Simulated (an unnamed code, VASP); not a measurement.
# WS2 in VASP and in the unnamed code

```xyz
3
Lattice="3.1497 0.0000 0.0000 -1.5749 2.7277 0.0000 0.0000 0.0000 24.5400" Properties=species:S:1:pos:R:3 pbc="T T T"
S     1.5749    0.9092    7.7634
S     1.5749    0.9092   10.8857
W     0.0000    1.8185    9.3251
```

Alike in both runs: task single point; functional PBEsol; dispersion D3(BJ); k mesh 12 × 12 × 1; occupations gaussian, width 0.04 eV; no spin polarisation.

|  | VASP | unnamed code |
| --- | --- | --- |
| version | VASP 6.6.1 | unnamed code |
| potentials or method | VASP PAW PBE potentials, release 64 (S, W_sv), cutoff 400 eV | scalar-relativistic, plane waves, PAW |
| valence electrons in the cell | 26 | 26 |

```tsv
	VASP	unnamed code	unnamed code less VASP
gap on the k mesh at the Fermi level (eV)	1.91	1.91	-0.004
least direct gap on the mesh (eV)	1.91	1.91	-0.004
rms of the force components (eV/Å)	0.029	0.020	-0.0093
```

VASP's potentials were made for PBE, not for PBEsol, and the unnamed code warns of the same on its side. The unnamed code's warnings: xc potential rough in thin density.

Neither program's run includes spin-orbit coupling.

Cost of the runs:

- unnamed code: 5.4 s of wall time on 2 threads of an Intel Xeon Platinum 8375C (Ice Lake), started by `dft run input.yaml --threads 2 --pin off --max-ram 5120MiB --backend cpu --events-out ev --progress --plain --runs-dir out`.

Each run was timed once on a shared host, so it is rough. A time includes anything else that the run computed. The unnamed code was a development build. These times show the scale of the cost.
